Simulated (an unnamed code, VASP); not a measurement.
# TaN: VASP beside the unnamed code

```
CELL_PARAMETERS angstrom
0.00000 2.19953 2.19953
2.19953 0.00000 2.19953
2.19953 2.19953 0.00000
ATOMIC_POSITIONS crystal
Ta 0.50000 0.50000 0.50000
N 0.00000 0.00000 0.00000
```

Alike in both runs: task relaxation of cell and atoms; functional r2SCAN; k mesh 22 × 22 × 22; occupations gaussian, width 0.1 eV; no spin polarisation.

|  | VASP | unnamed code |
| --- | --- | --- |
| version | VASP 6.6.1 | unnamed code |
| potentials or method | VASP PAW PBE potentials, release 64 (Ta_pv, N) | scalar-relativistic, plane waves, PAW |
| plane-wave cutoff (eV) | 600 | 500 |
| valence electrons in the cell | 16 | 18 |

The unnamed code gave:

- gap on the k mesh at the Fermi level, each at its own relaxed structure (eV): none
- relaxed volume (Å³/atom): 10.62
- relaxed length of the cell vector where the two differ most in proportion (Å): 3.109

Problem. Which values does VASP return?

Solution. gap on the k mesh at the Fermi level, each at its own relaxed structure (eV): none; relaxed volume (Å³/atom): 10.68; relaxed length of the cell vector where the two differ most in proportion (Å): 3.114.

VASP's potentials were made for PBE, not for r2SCAN. A gap of «none» marks a metal or a gap that the smearing closes. VASP's potentials hold 16 valence electrons a cell and the unnamed code's 18, so a difference there can come from the potentials and not from the codes.

Neither program's run includes spin-orbit coupling.

Run times:

- unnamed code: 85 s of wall time on 1 thread of an Arm Neoverse N1, started by `dft run input.yaml --threads 1 --pin off --max-ram 2560MiB --backend cpu --events-out ev --progress --plain --runs-dir out`.

Each time is that of a single run on a host shared with other jobs, which can slow it. The unnamed code's time covers its whole relaxation, of 4 steps. The unnamed code was a development build.
